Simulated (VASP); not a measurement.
Runs of VASP 6.6.1 on MgS. The structure is that of space group Fm-3m (No. 225), or close to it. The cells are those of the table. 

```csv
task,level,potentials or basis,cell,cutoff (eV),smearing,gap on the mesh (eV),pressure (GPa),relaxed volume (Å³/atom)
relaxation of cell and atoms,LDA,"VASP PAW LDA potentials, release 64 (Mg, S)","relaxed from a = 3.698 Å, angles 60.0°, 2 atoms",600,gaussian 0.01 eV,2.66,0.0,(b)
relaxation of cell and atoms,PBE,"VASP PAW PBE potentials, release 64 (Mg, S)","relaxed from a = 3.698 Å, angles 60.0°, 2 atoms",600,gaussian 0.01 eV,2.75,0.0,17.81
single point,LDA,"VASP PAW LDA potentials, release 64 (Mg, S)","a = 3.627 Å, angles 60.0°, 2 atoms",600,gaussian 0.01 eV,2.65,(c),-
single point,r2SCAN,"VASP PAW PBE potentials, release 64 (Mg, S)","a = 3.698 Å, angles 60.0°, 2 atoms",660,gaussian 0.02 eV,3.40,-1.6,-
single point,PBE,"VASP PAW PBE potentials, release 64 (Mg, S)","a = 3.698 Å, angles 60.0°, 2 atoms",600,gaussian 0.01 eV,2.74,(a),-
```

Alike in all rows: no spin polarisation; k mesh 8 × 8 × 8.

Q: Fill in the values left out.

A: (a) -0.3; (b) 16.75; (c) -0.6.

Caveats: the PAW data sets were made with another functional, which shifts forces and pressure a little (at least some runs).

A k mesh can miss the band edges.

Wall times with 2 atoms in the input: LDA single point, 18 s; PBE single point, 21 s; LDA cell relaxation, 38 s; PBE cell relaxation, 41 s; r2SCAN single point, 1.9 min. They ran on one MPI rank of Intel Xeon 8259CL. Launch command: `mpirun -np 1 vasp_std > vasp.out`. This isn't a like-for-like benchmark. The hosts were shared, so the times are rough.
